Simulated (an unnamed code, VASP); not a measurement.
Al3BSb4 in VASP and in the unnamed code

```
B Al Sb
1.0
     6.99163   -2.09419    0.02114
     6.99163    2.09419    0.02114
    -1.24947    0.00000    7.22437
B Al Sb
1 3 4
Direct
  0.99965 0.99965 0.99711
  0.49888 0.49888 0.50104
  0.25309 0.25309 0.76148
  0.74685 0.74685 0.23603
  0.55302 0.55302 0.15744
  0.05942 0.05942 0.71814
  0.83290 0.83290 0.94270
  0.30618 0.30618 0.43605
```

Alike in both runs: task single point; functional r2SCAN; k mesh 6 × 6 × 4; no spin polarisation.

```csv
,VASP,unnamed code
version,VASP 6.6.1,unnamed code
potentials or method,"VASP PAW PBE potentials, release 64 (B, Al, Sb)","plane waves, PAW"
plane-wave cutoff (eV),550,500
occupations,"gaussian, width 0.01 eV",fixed
valence electrons in the cell,32,72
```

|  | VASP | unnamed code | unnamed code less VASP |
| --- | --- | --- | --- |
| gap on the k mesh at the Fermi level (eV) | 0.35 | 0.36 | +0.010 |
| pressure (GPa) | 0.2 | 0.0 | -0.22 |
| rms of the force components (eV/Å) | 0.010 | 0.001 | -0.0088 |

VASP's potentials were made for PBE, not for r2SCAN. Atom by atom the forces differ by 0.009 eV/Å (rms over components). VASP's potentials hold 32 valence electrons a cell and the unnamed code's 72, so a difference there can come from the potentials and not from the codes.

Neither program's run includes spin-orbit coupling.

Time and hardware:

|  | VASP | unnamed code |
| --- | --- | --- |
| wall time | not given | 55 s |
| run on | 1 core | 4 threads |
| processor | virtual AMD Turin | AMD EPYC (Zen 3) |
| launch command | `mpirun -np 1 vasp_std > vasp.out` | `dft run input.yaml --threads 4 --pin off --max-ram 6451MiB --backend cpu --events-out ev --progress --plain --runs-dir out` |

Each run was timed once on a shared host, so it is rough. A run may also have computed things that aren't shown. The unnamed code was a development build. These times show the scale of the cost.
